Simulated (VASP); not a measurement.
Here is a VASP 6.6.1 calculation.

Contents of INCAR:

```
SYSTEM = Hf7GeO15
PREC = Accurate
ENCUT = 520
EDIFF = 1E-6
ISMEAR = -1
SIGMA = 0.01
LREAL = .FALSE.
LASPH = .TRUE.
NELM = 120
ALGO = Normal
ISIF = 2
LWAVE = .FALSE.
LCHARG = .TRUE.
GGA = PE
LELF = .TRUE.
LVHAR = .TRUE.
NELECT = 172.0
NBANDS = 104
GGA_COMPAT = .FALSE.
```

Contents of KPOINTS:

```
Automatic mesh
0
G
  1 1 1
  0 0 0
```

Contents of POSCAR:

```
Hf7GeO15
1.0
   -3.6047748000      3.6047748000      5.2647067900
    3.6047748000     -3.6047748000      5.2647067900
    3.6047748000      3.6047748000     -5.2647067900
Hf Ge O
7 1 15
Direct
   -0.0098684525     -0.0156563314      0.4470065647
   -0.0349664111      0.4776090208     -0.0446002896
    0.4388066811     -0.0459034872     -0.0545792764
   -0.0304945226     -0.0438060337     -0.0548652859
   -0.0085079006      0.5100834411      0.4607641509
    0.4886844695      0.0375234150      0.4705983297
    0.4667821722      0.4592714395     -0.0461125893
    0.4987168613      0.5218730929      0.5047308364
    0.1352329267      0.3106737059      0.8066494195
    0.1445639170      0.8441962491      0.2403919934
    0.6381616665      0.8109720456      0.8131011402
    0.4307952584      0.1247994442      0.7750270558
    0.5600990219      0.5620866634      0.3155928076
    0.9691243733      0.1785805368      0.2980575929
    0.8941967544      0.5901350416      0.7185744308
    0.2068790088      0.5178279757      0.3483912504
    0.0935055980      0.8849748737      0.7056381164
    0.5822947790      0.3876924698      0.6915517996
    0.6622292902      0.9604043662      0.2975076279
    0.3376508355      0.1212206718      0.2035167356
    0.3123776886      0.6370558072      0.8148288487
    0.8196202897      0.1398647888      0.8092717748
    0.8329161330      0.5953768836      0.1939365255
```

Potentials or basis: VASP PAW PBE potentials, release 64 (Hf_pv, Ge_d, O).

Launch:

```console
$ cat potpaw_PBE.64/Hf_pv/POTCAR potpaw_PBE.64/Ge_d/POTCAR potpaw_PBE.64/O/POTCAR > POTCAR
$ mpirun -np 1 vasp_gam > vasp.out
```

Problem. Estimate the largest force.

Solution. 0.170 eV/Å.

Forces on the atoms (eV/Å):
```
Hf   0.044 -0.034 -0.007
Hf  -0.038 -0.014 -0.035
Hf  -0.084 -0.048 -0.140
Hf   0.011 -0.051  0.006
Hf   0.053  0.072  0.140
Hf   0.086 -0.025  0.128
Hf  -0.019 -0.018 -0.034
Ge   0.009 -0.020  0.017
O    0.017 -0.021  0.031
O    0.027 -0.005 -0.011
O    0.117  0.026  0.047
O    0.036 -0.016  0.014
O   -0.104 -0.074  0.060
O    0.005  0.022 -0.003
O    0.007  0.059  0.050
O    0.044 -0.091 -0.098
O   -0.046  0.046  0.003
O   -0.058  0.109 -0.107
O    0.043  0.012  0.029
O   -0.120  0.035 -0.108
O    0.008  0.004  0.033
O   -0.011 -0.001  0.007
O   -0.028  0.031 -0.023
```

Caveat: the k points lie up to 1.06 Å⁻¹ apart, too coarse for converged energies, forces and pressures; the cell carries a net charge on a neutralising background, which shifts energy and pressure.

The PBE single point behind this (23 atoms in its input) took 3 min on one MPI rank of Intel Xeon 8259CL. The host was shared with other jobs.
